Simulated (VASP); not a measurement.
The system is Co.

```xyz
2
Lattice="0.0000 2.3599 2.3599 2.3599 0.0000 2.3599 2.3599 2.3599 0.0000" Properties=species:S:1:pos:R:3 pbc="T T T"
Co    0.5900    0.5900    0.5900
Co    4.1298    4.1298    4.1298
```

This cell differs from its parent crystal: volume scaled by 0.88.

Base run:

- Program: VASP 6.6.1
- Functional: PBE
- Potentials or basis: VASP PAW PBE potentials, release 64 (Co_sv)
- Cutoff: 600 eV
- k mesh: 12 × 12 × 12
- Occupations: fermi-dirac, width 0.1 eV
- Spin: no spin polarisation

Its results: band gap on the k mesh zero (band 17 reaches 9.88 eV, above the bottom of band 18 at 8.98 eV); pressure 19.3 GPa.

Question: The run is repeated on the same cell with these changes: potentials or basis from VASP PAW PBE potentials, release 64 (Co_sv) to VASP PAW PBE potentials, release 64 (Co); cutoff from 600 eV to 520 eV; further incar settings from ALGO = Normal; EDIFF = 1e-06; NBANDS = 24 to ALGO = Normal; EDIFF = 1e-06; NBANDS = 16; valence electrons from 34 to 18. What comes out?

Answer: Band gap on the k mesh zero (band 9 reaches 8.42 eV, above the bottom of band 10 at 7.54 eV); pressure 19.9 GPa.

Caveats: the run has no spin polarisation.

Run times: of two timed runs behind this (PBE single point; inputs of 2 atoms), the shorter took 21 s of wall time and the longer 46 s, on one MPI rank of Intel Xeon 6975P-C or Intel Xeon Platinum 8375C (Ice Lake). Launch command: `mpirun -np 1 vasp_std > vasp.out`. The hosts were shared with other jobs.
